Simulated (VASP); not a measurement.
A run of VASP 6.6.1 is set up as follows.

The input INCAR:

```
SYSTEM = SnSe
PREC = Accurate ; ENCUT = 600
EDIFF = 1E-7 ; ISMEAR = 0
SIGMA = 0.1 ; LREAL = .FALSE.
LASPH = .TRUE. ; NELM = 100
ALGO = Normal ; ISIF = 3
LWAVE = .FALSE. ; LCHARG = .FALSE.
GGA = PE ; IBRION = 2
NSW = 90 ; EDIFFG = -0.04
```

The input KPOINTS:

```
Automatic mesh
0
G
  6 6 4
  0 0 0
```

The input POSCAR:

```
SnSe
1.0
    4.4561829900      0.0000000000      0.0000000000
   -2.2280915000      3.8591676800      0.0000000000
    0.0000000000      0.0000000000      7.2694437500
Sn Se
2 2
Direct
    0.6666666700      0.3333333300      0.4999533600
    0.3333333300      0.6666666700      0.9999533600
    0.6666666700      0.3333333300      0.8759066500
    0.3333333300      0.6666666700      0.3759066500
```

Potentials or basis: VASP PAW PBE potentials, release 64 (Sn_d, Se).

The run is started by

```console
$ cat potpaw_PBE.64/Sn_d/POTCAR potpaw_PBE.64/Se/POTCAR > POTCAR
$ mpirun -np 1 vasp_std > vasp.out
```

Q: Predict the space group after relaxing (to 0.1 Å).

A: P6_3mc (No. 186).

Q: What does it give for the relaxed cell?

A: a = 5.096 Å, b = 5.096 Å, c = 6.243 Å, α = 90.00°, β = 90.00°, γ = 120.00°.

Q: Predict the relaxed volume.

A: 35.10 Å³/atom.

Final structure:
```xyz
4
Lattice="5.0956 0.0000 0.0000 -2.5478 4.4129 0.0000 0.0000 0.0000 6.2434" Properties=species:S:1:pos:R:3 pbc="T T T"
Sn    2.5478    1.4710    2.8763
Sn    0.0000    2.9419    5.9980
Se    2.5478    1.4710    5.7137
Se    0.0000    2.9419    2.5920
```

Timing: the PBE cell relaxation behind this (4 atoms in its input) needed 33 min of wall time on one MPI rank of virtual AMD Turin. The host was shared, so the time is rough.
